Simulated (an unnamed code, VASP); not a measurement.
## Two plane-wave programs on Lu3HgH4

```
Lu Hg H
1.0
     4.97118    0.00000    0.00000
     0.00000    4.97118    0.00000
     0.00000    0.00000    4.97118
Lu Hg H
3 1 4
Cartesian
  2.4856 2.4856 0.0000
  2.4856 0.0000 2.4856
  0.0000 2.4856 2.4856
  0.0000 0.0000 0.0000
  1.6357 1.6357 1.6357
  1.6357 3.3355 3.3355
  3.3355 1.6357 3.3355
  3.3355 3.3355 1.6357
```

Alike in both runs: functional PBE; k mesh 3 × 3 × 3; occupations gaussian, width 0.2 eV; no spin polarisation.

The unnamed code relaxed the structure, and its values are those at the end. VASP's run is a single point on that final structure, the one shown.

|  | VASP | unnamed code |
| --- | --- | --- |
| version | VASP 6.6.1 | unnamed code |
| potentials or method | VASP PAW PBE potentials, release 64 (Lu, Hg, H) | scalar-relativistic, plane waves, PAW |
| plane-wave cutoff (eV) | 600 | 420 |
| valence electrons in the cell | 91 | 99 |

The unnamed code gave:

* gap on the k mesh at the Fermi level (eV): none
* pressure (GPa): -0.2
* rms of the force components (eV/Å): 0.022

Q: Estimate VASP's values.

A: gap on the k mesh at the Fermi level (eV): none; pressure (GPa): 0.2; rms of the force components (eV/Å): 0.022.

A gap of «none» marks a metal or a gap that the smearing closes. VASP's potentials hold 91 valence electrons a cell and the unnamed code's 99, so a difference there can come from the potentials and not from the codes.

The k mesh is coarse, so the values compare programs but aren't converged. Neither program's run includes spin-orbit coupling.

How long it took:

- unnamed code: 14 s of wall time on 1 thread of an Intel Xeon 6975P-C (Granite Rapids), started by `dft run input.yaml --threads 1 --pin off --max-ram 2560MiB --backend cpu --events-out ev --progress --plain --runs-dir out`.

Each time is that of a single run on a shared host, so it is rough. The unnamed code's time covers its whole relaxation, of 6 steps. The unnamed code was a development build. These times show the scale of the cost.
